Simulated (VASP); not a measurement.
A run of VASP 6.6.1 is set up as follows.

Contents of POSCAR:

```
PbI2
1.0
    9.1281635007      0.0000000000      0.0000000000
   -4.5640817504      7.9052214815      0.0000000000
    0.0000000000      0.0000000000      7.0475120173
Pb I
4 8
Direct
    0.0015291544      0.0031054158      0.0018850624
   -0.0016302246      0.5007572538      0.0003982966
    0.5045803416      0.0008575345     -0.0028473878
    0.5007705794      0.5000821304      0.0034141127
    0.1684057260      0.3330288729      0.2627798286
    0.3312614597      0.1610178795      0.7353067277
    0.1690248084      0.8319193859      0.2694122401
    0.3315119379      0.6687956830      0.7343916530
    0.6622644240      0.3282395068      0.2642186342
    0.8333734696      0.1654662052      0.7315160283
    0.6616257009      0.8364371593      0.2634499942
    0.8339608050      0.6672541702      0.7342713269
```

Contents of INCAR.step1:

```
SYSTEM = PbI2
PREC     = Accurate       ! precision mode
ENCUT    = 440            ! plane-wave cutoff, eV
ISMEAR   = -1             ! smearing method
SIGMA    = 0.069          ! smearing width, eV
LREAL    = .False.        ! projectors in reciprocal space
LASPH    = .True.         ! aspherical terms in the spheres
NELM     = 120            ! most SCF steps
NBANDS   = 68             ! bands
GGA      = PE             ! functional
ALGO     = Normal         ! electronic algorithm
EDIFF    = 1E-5           ! SCF threshold, eV
LWAVE    = .True.         ! write WAVECAR
LCHARG   = .False.        ! write CHGCAR
GGA_COMPAT= .False.
```

INCAR.step2

```
SYSTEM = PbI2
PREC     = Accurate       ! precision mode
ENCUT    = 440            ! plane-wave cutoff, eV
EDIFF    = 1E-6           ! SCF threshold, eV
ISMEAR   = -1             ! smearing method
SIGMA    = 0.069          ! smearing width, eV
LREAL    = .False.        ! projectors in reciprocal space
LASPH    = .True.         ! aspherical terms in the spheres
NELM     = 120            ! most SCF steps
ALGO     = Normal         ! electronic algorithm
ISIF     = 2              ! what is computed and relaxed
LWAVE    = .False.        ! write WAVECAR
LCHARG   = .True.         ! write CHGCAR
METAGGA  = R2SCAN         ! meta-GGA
LMIXTAU  = .True.       
LELF     = .True.         ! ELF
LVHAR    = .True.       
NBANDS   = 68             ! bands
ISTART   = 1            
GGA_COMPAT= .False.
```

The input KPOINTS:

```
Automatic mesh
0
Gamma
  3 3 2
  0 0 0
```

Potentials or basis: VASP PAW PBE potentials, release 64 (Pb_d, I).

Run with:

```sh
$ cat potpaw_PBE.64/Pb_d/POTCAR potpaw_PBE.64/I/POTCAR > POTCAR
$ cp INCAR.step1 INCAR
$ mpirun -np 1 vasp_std > vasp.out
$ cp INCAR.step2 INCAR
$ mpirun -np 1 vasp_std > vasp.out
```

(1) Estimate the band gap on the k mesh.

(2) Estimate the pressure.

(3) Estimate the largest force.

## Answers

(1) 2.63 eV.

(2) 0.9 GPa.

(3) 0.227 eV/Å.

Caveat: the k points lie up to 0.45 Å⁻¹ apart; the atoms stand as in a frame of molecular dynamics; the PAW data sets were made with another functional, which shifts forces and pressure a little; spin-orbit coupling is left out, which moves the levels of the heavy elements.

Time and hardware: a run of the r2SCAN single point behind this (12 atoms in its input) took 13 min (wall time) on one MPI rank of Intel Xeon Platinum 8488C (Sapphire Rapids). The host was shared, so the time is rough.
